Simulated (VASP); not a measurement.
# Si3O2 (P321) in VASP: a series of runs, part 2 of 2

VASP 6.6.1. The steps go on from the part before.

## (3) Single point, PBE

This run uses another cell than the first one, of 16.13 Å³/atom, 1.417 times its volume.

File INCAR:

```
PREC = Accurate
ENCUT = 520
EDIFF = 1E-6
ISMEAR = 0
SIGMA = 0.1
LREAL = False
LASPH = True
NELM = 100
ALGO = Normal
ISIF = 2
LWAVE = False
LCHARG = False
GGA = PE
NBANDS = 20
```

File KPOINTS:

```
Automatic mesh
0
Gamma
  6 6 4
```

File POSCAR:

```
Si3O2
1.0
    4.3450349850      0.0000000000      0.0000000000
   -2.1725174925      3.7629106773      0.0000000000
    0.0000000000      0.0000000000      4.9321374501
Si O
3 2
Direct
    0.3688002386      0.3688002386      0.0000000000
    0.6311997614      0.0000000000      0.0000000000
    0.0000000000      0.6311997614      0.0000000000
    0.3333333333      0.6666666667      0.2690267236
    0.6666666667      0.3333333333      0.7309732764
```

Potentials or basis: VASP PAW PBE potentials, release 64 (Si, O).

Command:

```sh
$ cat potpaw_PBE.64/Si/POTCAR potpaw_PBE.64/O/POTCAR > POTCAR
$ mpirun -np 1 vasp_std > vasp.out
```

It took 24 s on 1 thread of Intel Xeon 6975P-C (Granite Rapids), shared host; peak memory 0.19 GiB.

The run converged. Its results:

```yaml
Free_energy: -27.4669 eV
Pressure: 0.3 GPa
Largest_force: 0.055 eV/Å
Band_gap_on_the_k_mesh: zero (band 12 reaches 4.68 eV, above the bottom of band 13 at 4.50 eV)
```

Forces on the atoms (eV/Å):
```
Si  -0.005 -0.008  0.000
Si   0.009  0.000  0.000
Si  -0.005  0.008  0.000
O    0.000  0.000  0.055
O    0.000  0.000 -0.055
```

Stress tensor (GPa, compression positive):
```
0.28 0.00 0.00
0.00 0.28 0.00
0.00 0.00 0.43
```

Levels at points of the mesh, in eV from the Fermi level:
```csv
k point,band 9,band 10,band 11,band 12,band 13,band 14,band 15,band 16
"(0.00, 0.00, 0.00)",-4.58,-2.93,-1.60,-1.60,-0.14,1.21,1.21,4.31
"(0.50, 0.00, 0.00)",-3.96,-2.28,-1.68,-0.42,1.60,3.30,3.51,4.55
"(0.00, 0.00, 0.50)",-3.88,-2.47,-1.73,-1.73,0.40,1.05,1.05,2.73
"(0.50, 0.00, 0.50)",-3.73,-2.08,-1.44,-0.33,1.39,2.85,3.40,4.65
```

## (4) Relaxation of cell and atoms, PBE

File INCAR:

```
SYSTEM = Si3O2
ALGO = Normal ; EDIFF = 1E-7
EDIFFG = -0.04 ; ENCUT = 600
GGA = PE ; IBRION = 2
ISIF = 3 ; ISMEAR = 0
LASPH = .True. ; LCHARG = .False.
LREAL = .False. ; LWAVE = .False.
NELM = 100 ; NSW = 90
PREC = Accurate ; SIGMA = 0.1
```

File KPOINTS:

```
k-points
0
Gamma
  6 6 4
  0 0 0
```

File POSCAR:

```
Si3O2
1.0
    3.4779461800      0.0000000000      0.0000000000
   -1.7389730900      3.0119897400      0.0000000000
    0.0000000000      0.0000000000      5.4320498600
Si O
3 2
Direct
    0.2499999900      0.2499999900      0.0000000000
    0.7500000100      0.0000000000      0.0000000000
    0.0000000000      0.7500000100      0.0000000000
    0.3333333300      0.6666666700      0.2500000000
    0.6666666700      0.3333333300      0.7500000000
```

Command:

```sh
$ cat potpaw_PBE.64/Si/POTCAR potpaw_PBE.64/O/POTCAR > POTCAR
$ mpirun -np 1 vasp_std > vasp.out
```

Run time: 10 min. Hardware: 1 thread of Intel Xeon 6975P-C (Granite Rapids), shared host; peak memory 0.19 GiB.

It converged, with:

```
Free energy                            : -27.3835 eV
Relaxed volume                         : 15.84 Å³/atom
Relaxed cell                           : a = 4.308 Å, b = 4.308 Å, c = 4.929 Å, α = 90.00°, β = 90.00°, γ = 120.00°
Space group after relaxing (to 0.05 Å) : P321 (No. 150)
Energy gained by relaxing              : 6390.0 meV/atom
Ionic steps                            : 37
Pressure after relaxing                : 0.1 GPa
Largest force after relaxing           : 0.035 eV/Å
Band gap on the k mesh                 : zero (band 12 reaches 4.88 eV, above the bottom of band 13 at 4.52 eV)
```

Forces in eV/Å, atoms in the order of the input:
```
Si   0.017  0.029  0.000
Si  -0.033  0.000  0.000
Si   0.017 -0.029  0.000
O    0.000  0.000  0.035
O    0.000  0.000 -0.035
```

Stress tensor (GPa, compression positive):
```
0.06 0.00 0.00
0.00 0.06 0.00
0.00 0.00 0.21
```

The path:
| step | energy change (eV) | largest force (eV/Å) | pressure (GPa) | volume (Å³) |
| --- | --- | --- | --- | --- |
| 1 | 0.0000 | 64.7471 | 194.17 | 56.90 |
| 2 | 6.0702 | 24.5825 | -10.95 | 230.43 |
| 3 | 19.9558 | 1.8344 | -33.10 | 311.23 |
| 4 | 9.0416 | 1.4357 | -32.52 | 272.10 |
| 5 | 2.7104 | 1.3207 | -30.54 | 250.81 |
| 6 | 0.4935 | 2.6165 | -27.15 | 240.50 |
| 7 | 0.2752 | 6.3144 | -23.92 | 235.44 |
| 8 | -28.4010 | 7.0133 | 2.99 | 87.79 |
| 9 | -27.9068 | 8.8295 | 42.61 | 65.36 |
| 10 | -21.4657 | 11.2558 | 126.20 | 58.21 |
| 11 | -25.6238 | 9.5280 | 96.97 | 55.91 |
| 12 | 14.2552 | 100.0779 | 284.57 | 51.51 |
| 13 | -25.7510 | 9.4656 | 96.27 | 55.72 |
| 14 | -25.0109 | 8.9883 | 92.48 | 53.59 |
| 15 | -26.7319 | 8.3802 | 88.07 | 55.04 |
| 16 | -2.0037 | 54.6222 | 52.78 | 108.24 |
| 17 | -27.6750 | 11.1865 | 24.33 | 67.25 |
| 18 | -28.4669 | 9.2691 | 30.36 | 63.88 |
| 19 | -28.7654 | 7.0014 | 41.28 | 60.45 |
| 20 | -31.0314 | 1.7921 | -14.74 | 88.16 |
| 21 | -31.7445 | 1.1398 | -3.71 | 75.59 |
| 22 | -31.7445 | 1.1644 | -3.26 | 75.27 |
| 23 | -31.8705 | 0.5427 | 2.23 | 72.77 |
| 24 | -31.8717 | 0.4695 | 2.90 | 72.51 |
| 25 | -31.9185 | 0.2484 | 1.43 | 73.88 |
| 26 | -31.9396 | 0.0451 | -0.27 | 75.76 |
| 27 | -31.9396 | 0.0409 | -0.33 | 75.82 |
| 28 | -31.9417 | 0.0235 | 0.30 | 75.68 |
| 29 | -31.9417 | 0.0330 | 0.40 | 75.66 |
| 30 | -31.9427 | 0.0833 | 0.13 | 76.00 |
| 31 | -31.9430 | 0.1385 | -0.09 | 76.29 |
| 32 | -31.9439 | 0.1262 | -0.06 | 76.45 |
| 33 | -31.9460 | 0.0880 | 0.03 | 76.92 |
| 34 | -31.9486 | 0.0424 | 0.23 | 77.87 |
| 35 | -31.9476 | 0.1746 | 0.73 | 79.76 |
| 36 | -31.9491 | 0.0758 | 0.46 | 78.67 |
| 37 | -31.9498 | 0.0351 | 0.11 | 79.20 |

Final structure:
```xyz
5
Lattice="4.3075 0.0000 0.0000 -2.1538 3.7304 0.0000 0.0000 0.0000 4.9288" Properties=species:S:1:pos:R:3 pbc="T T T"
Si    1.3665    2.3669    0.0000
Si    1.5745    0.0000    0.0000
Si   -0.7872    1.3635    0.0000
O     0.0000    2.4870    1.3335
O     2.1538    1.2435    3.5953
```

Levels at points of the mesh, in eV from the Fermi level:
```
           k point  band 10  band 11  band 12  band 13  band 14  band 15
(0.00, 0.00, 0.00)    -3.03    -1.65    -1.65    -0.31     1.28     1.28
(0.50, 0.00, 0.00)    -2.31    -1.72    -0.44     1.57     3.30     3.66
(0.00, 0.00, 0.50)    -2.58    -1.78    -1.78     0.27     1.11     1.11
(0.50, 0.00, 0.50)    -2.12    -1.49    -0.34     1.38     2.86     3.54
```

Caveat: the volume moved by over 15 % at a fixed basis, so the end points are rough.

## (5) Single point, PBE

This run uses another cell than the first one, of 16.74 Å³/atom, 1.471 times its volume.

File INCAR:

```
SYSTEM = Si3O2
PREC = Accurate
ENCUT = 520
EDIFF = 1E-6
ISMEAR = 0
SIGMA = 0.1
LREAL = .False.
LASPH = .True.
NELM = 100
ALGO = Normal
ISIF = 2
LWAVE = .False.
LCHARG = .False.
GGA = PE
NBANDS = 20
```

File KPOINTS:

```
regular mesh
0
Gamma
  12 12 8
  0 0 0
```

File POSCAR:

```
Si3O2
1.0
    4.3547068497      0.0000000000      0.0000000000
   -2.1773534249      3.7712867579      0.0000000000
    0.0000000000      0.0000000000      5.0965987271
Si O
3 2
Direct
    0.3707002202      0.3707002202      0.0000000000
    0.6292997798      0.0000000000      0.0000000000
    0.0000000000      0.6292997798      0.0000000000
    0.3333333333      0.6666666667      0.2600597304
    0.6666666667      0.3333333333      0.7399402696
```

Command:

```sh
$ cat potpaw_PBE.64/Si/POTCAR potpaw_PBE.64/O/POTCAR > POTCAR
$ mpirun -np 1 vasp_std > vasp.out
```

It took 2 min on 1 thread of Intel Xeon 6975P-C (Granite Rapids), shared host; peak memory 0.29 GiB.

Results (log left out):

| Quantity | Value |
| --- | --- |
| Free energy | -27.4919 eV |
| Pressure | 0.1 GPa |
| Largest force | 0.072 eV/Å |
| Band gap on the k mesh | zero (band 12 reaches 4.27 eV, above the bottom of band 13 at 4.22 eV) |

Forces on the atoms (eV/Å):
```
Si  -0.009 -0.016  0.000
Si   0.018  0.000  0.000
Si  -0.009  0.016  0.000
O    0.000  0.000  0.072
O    0.000  0.000 -0.072
```

Stress tensor (GPa, compression positive):
```
0.08 0.00 0.00
0.00 0.08 0.00
0.00 0.00 0.28
```

Levels at points of the mesh, in eV from the Fermi level:
```
           k point  band 8  band 9  band 10  band 11  band 12  band 13  band 14  band 15  band 16  band 17
(0.00, 0.00, 0.00)   -5.76   -4.45    -2.82    -1.58    -1.58    -0.02     1.20     1.20     4.27     5.52
(0.50, 0.00, 0.00)   -5.28   -3.87    -2.23    -1.61    -0.38     1.61     3.30     3.47     4.56     4.90
(0.00, 0.00, 0.50)   -5.80   -3.85    -2.49    -1.67    -1.67     0.42     1.09     1.09     2.78     6.73
(0.50, 0.00, 0.50)   -5.43   -3.69    -2.07    -1.45    -0.31     1.43     2.90     3.38     4.64     4.72
```

## (6) The runs side by side

| task | cell | k mesh | cutoff (eV) | gap on the mesh (eV) | pressure (GPa) | largest force (eV/Å) |
| --- | --- | --- | --- | --- | --- | --- |
| single point | a = 3.478, b = 3.478, c = 5.432 Å, angles 90.0, 90.0, 120.0°, 5 atoms | 6 × 6 × 4 | 520 | none | 194.3 | 64.75 |
| single point | a = 4.345, b = 4.345, c = 4.932 Å, angles 90.0, 90.0, 120.0°, 5 atoms | 6 × 6 × 4 | 520 | none | 0.3 | 0.06 |
| relaxation of cell and atoms | relaxed from a = 3.478, b = 3.478, c = 5.432 Å, angles 90.0, 90.0, 120.0°, 5 atoms | 6 × 6 × 4 | 600 | none | 0.1 | 0.04 |
| single point | a = 4.355, b = 4.355, c = 5.097 Å, angles 90.0, 90.0, 120.0°, 5 atoms | 12 × 12 × 8 | 520 | none | 0.1 | 0.07 |

Alike in all rows: level PBE; potentials or basis VASP PAW PBE potentials, release 64 (Si, O); no spin polarisation; smearing gaussian 0.1 eV.

Caveats: forces of over 1 eV/Å act on the atoms, so gaps and moduli don't describe the material at rest (some runs); the volume moved by over 15 % at a fixed basis, so the end points are rough (some runs).

Absolute energies hang on the potentials; compare differences alone.
